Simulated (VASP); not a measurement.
Write the native input for VASP 6.6.1 that does the following.

```yaml
Task: single point
Functional: r2SCAN
Potentials_or_basis: VASP PAW PBE potentials, release 64 (Be)
Cutoff: 520 eV
k_mesh: 16 × 16 × 9
Occupations: gaussian, width 0.01 eV
Spin: no spin polarisation
Dipole_correction: no
Further_INCAR_settings: ALGO = Normal; EDIFF = 1e-07; NBANDS = 9
```

The system is Be.

```xyz
2
Lattice="2.2646 0.0000 0.0000 -1.1323 1.9612 0.0000 0.0000 0.0000 3.5613" Properties=species:S:1:pos:R:3 pbc="T T T"
Be    0.0000    1.3075    0.8903
Be    1.1323    0.6537    2.6709
```

The input as run:

POSCAR

```
Be
1.0
    2.2645998697      0.0000000000      0.0000000000
   -1.1322999349      1.9612010165      0.0000000000
    0.0000000000      0.0000000000      3.5612588026
Be
2
Direct
    0.3333333333      0.6666666667      0.2500000000
    0.6666666667      0.3333333333      0.7500000000
```

INCAR.step1

```
ALGO = Normal
EDIFF = 1E-4
ENCUT = 520
GGA = PE
ISMEAR = 0
LASPH = True
LCHARG = False
LREAL = False
LWAVE = True
NBANDS = 9
NELM = 80
PREC = Accurate
SIGMA = 0.01
```

INCAR.step2

```
ALGO = Normal
EDIFF = 1E-7
ENCUT = 520
ISIF = 2
ISMEAR = 0
ISTART = 1
LASPH = True
LCHARG = False
LMIXTAU = True
LREAL = False
LWAVE = False
METAGGA = R2SCAN
NBANDS = 9
NELM = 80
PREC = Accurate
SIGMA = 0.01
```

KPOINTS

```
k-points
0
Gamma
  16 16 9
```

Potentials or basis: VASP PAW PBE potentials, release 64 (Be).

The run is started by

```bash
$ cat potpaw_PBE.64/Be/POTCAR > POTCAR
$ cp INCAR.step1 INCAR
$ mpirun -np 1 vasp_std > vasp.out
$ cp INCAR.step2 INCAR
$ mpirun -np 1 vasp_std > vasp.out
```

It gave:

```json
{
  "Pressure": "0.2 GPa",
  "Band gap on the k mesh": "zero (bands 2 and 3 overlap by 1.70 eV)"
}
```

Caveat: the PAW data sets were made with another functional, which shifts forces and pressure a little.

Wall time 60 s on 1 thread of Intel Xeon 8481C, on a shared host, peak memory 0.13 GiB.
